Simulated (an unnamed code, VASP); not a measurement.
## CsCl in VASP and in the unnamed code

File INCAR:

```
PREC = Accurate ; ENCUT = 500
EDIFF = 1E-6 ; ISMEAR = 0
SIGMA = 0.02 ; LREAL = False
LASPH = True ; NELM = 120
ALGO = Normal ; ISIF = 2
LWAVE = False ; LCHARG = False
GGA = PE ; NBANDS = 15
GGA_COMPAT = False
```

Contents of KPOINTS:

```
regular mesh
0
Gamma
  6 6 6
```

The input POSCAR:

```
CsCl
1.0
    0.0000000000      3.2263867660      3.2263867660
    3.2263867660      0.0000000000      3.2263867660
    3.2263867660      3.2263867660      0.0000000000
Cs Cl
1 1
Direct
    0.0000000000      0.0000000000      0.0000000000
    0.5000000000      0.5000000000      0.5000000000
```

Input for the unnamed code:

```yaml
crystal:
  lattice:
    - [0.0, 3.226386766, 3.226386766]
    - [3.226386766, 0.0, 3.226386766]
    - [3.226386766, 3.226386766, 0.0]
  atoms:
    - { symbol: Cs, position: [0.0, 0.0, 0.0] }
    - { symbol: Cl, position: [0.5, 0.5, 0.5] }
basis:
  ecutwfc: 420
kpoints:
  mp_grid: { grid: [6, 6, 6] }
hamiltonian:
  xc: pbe
scf:
  occupations: { method: gaussian, width: 0.02 }
output:
  forces: true
  stress: true
  eigenvalues: true
  populations: true
  write_density: true
  write_potential: true
  elf: true
  volumetric_format: npy
```

Alike in both runs: task single point; functional PBE; k mesh 6 × 6 × 6; occupations gaussian, width 0.02 eV; no spin polarisation.

|  | VASP | unnamed code |
| --- | --- | --- |
| version | VASP 6.6.1 | unnamed code |
| potentials or method | VASP PAW PBE potentials, release 64 (Cs_sv, Cl), cutoff 500 eV | scalar-relativistic, plane waves, PAW |
| valence electrons in the cell | 16 | 16 |

|  | VASP | unnamed code | unnamed code less VASP |
| --- | --- | --- | --- |
| gap on the k mesh at the Fermi level (eV) | 4.88 | 4.88 | +0.006 |
| least direct gap on the mesh (eV) | 4.88 | 4.88 | +0.006 |
| pressure (GPa) | 7.0 | 6.9 | -0.07 |

The functional is the same, so the differences come from potentials, cutoffs and numerics.

Neither program's run includes spin-orbit coupling.

Run times:

|  | VASP | unnamed code |
| --- | --- | --- |
| wall time | not given | 1.3 s |
| run on | 1 core | 1 thread |
| processor | Intel Xeon Platinum 8375C (Ice Lake) | not recorded |
| launch command | `mpirun -np 1 vasp_std > vasp.out` | `dft run input.yaml --threads 1 --pin off --max-ram 1331MiB --backend cpu --events-out ev --progress --plain --runs-dir out` |

Each run was timed once on a host shared with other jobs, which can slow it. A run may also have computed things that aren't shown. The unnamed code was a development build. These times show the scale of the cost.
